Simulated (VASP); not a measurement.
A run of VASP 6.6.1 is set up as follows.

INCAR

```
SYSTEM = Na
  PREC = Accurate
  ENCUT = 520
  EDIFF = 1E-8
  ISMEAR = -1
  SIGMA = 0.08
  LREAL = .False.
  LASPH = .True.
  NELM = 100
  ALGO = Normal
  ISIF = 2
  LWAVE = .False.
  LCHARG = .False.
  GGA = PE
  LEFG = .True.
  NBANDS = 10
```

The input KPOINTS:

```
regular mesh
0
Gamma
  13 13 13
  0 0 0
```

Contents of POSCAR:

```
Na
1.0
   -2.1318267387      2.1318267387      2.1318267387
    2.1318267387     -2.1318267387      2.1318267387
    2.1318267387      2.1318267387     -2.1318267387
Na
1
Direct
    0.0000000000      0.0000000000      0.0000000000
```

Potentials or basis: VASP PAW PBE potentials, release 64 (Na_pv).

Command:

```console
$ cat potpaw_PBE.64/Na_pv/POTCAR > POTCAR
$ mpirun -np 1 vasp_std > vasp.out
```

Question: Estimate the pressure.

Answer: -0.3 GPa.

Caveat: without QUAD_EFG the Cq values of the log hold for a quadrupole moment of 1 mb, not for the nuclei.

Time and hardware: the VASP run behind this took 8.5 s (wall time) on one MPI rank of Intel Xeon 6975P-C (Granite Rapids). The host was shared, so the time is rough.
